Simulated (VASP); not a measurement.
Here is a VASP 6.6.1 calculation.

File INCAR:

```
  PREC = Accurate
  ENCUT = 600
  EDIFF = 1E-6
  ISMEAR = 0
  SIGMA = 0.02
  LREAL = False
  LASPH = True
  NELM = 120
  ALGO = Normal
  ISIF = 2
  LWAVE = False
  LCHARG = True
  LELF = True
  LVHAR = True
  NBANDS = 11
  GGA_COMPAT = False
```

File KPOINTS:

```
Automatic mesh
0
Gamma
  10 10 10
```

File POSCAR:

```
SiC
1.0
    0.0000000000      2.1859658153      2.1859658153
    2.1859658153      0.0000000000      2.1859658153
    2.1859658153      2.1859658153      0.0000000000
Si C
1 1
Direct
    0.7500000000      0.7500000000      0.7500000000
    0.0000000000      0.0000000000      0.0000000000
```

Potentials or basis: VASP PAW LDA potentials, release 64 (Si, C).

The run is started by

```bash
$ cat potpaw_LDA.64/Si/POTCAR potpaw_LDA.64/C/POTCAR > POTCAR
$ mpirun -np 1 vasp_std > vasp.out
```

**Question.** What does it give for the pressure?

**Answer.** -6.2 GPa.

**Question.** Predict the band gap on the k mesh.

**Answer.** 1.31 eV (least direct gap 4.49 eV).

Caveat: the cell stands under tension. A k mesh can miss the band edges.

Timing: the LDA single point behind this (2 atoms in its input) took 14 s of wall time on one MPI rank of Intel Xeon 8481C. The host was shared with other jobs.
